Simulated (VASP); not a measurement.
## Mo: single point with PBE

The system is Mo.

```
Mo
1.0
    -1.58163    1.58163    1.58163
     1.58163   -1.58163    1.58163
     1.58163    1.58163   -1.58163
Mo
1
Direct
  0.00000 0.00000 0.00000
```

```yaml
Program: VASP 6.6.1
Task: single point
Functional: PBE
Potentials_or_basis: VASP PAW PBE potentials, release 64 (Mo_sv)
Cutoff: 500 eV
k_mesh: 8 × 8 × 8
Occupations: gaussian, width 0.1 eV
Spin: no spin polarisation
```

| Quantity | Value |
| --- | --- |
| Pressure | 0.5 GPa |
| Band gap on the k mesh | zero (bands 7 and 8 overlap by 5.25 eV) |

Levels at points of the mesh, in eV from the Fermi level:
```tsv
k point	band 5	band 6	band 7	band 8	band 9	band 10
(0.00, 0.00, 0.00)	-7.07	-1.22	-1.22	-1.22	1.76	1.76
(0.50, 0.00, 0.00)	-5.13	-3.22	1.70	1.78	2.40	4.77
(0.50, 0.50, 0.50)	-5.22	-5.22	4.03	4.03	4.03	9.09
```

It took 5.1 s on 1 thread of Intel Xeon 8481C, with other jobs on the host, peak memory 0.12 GiB.
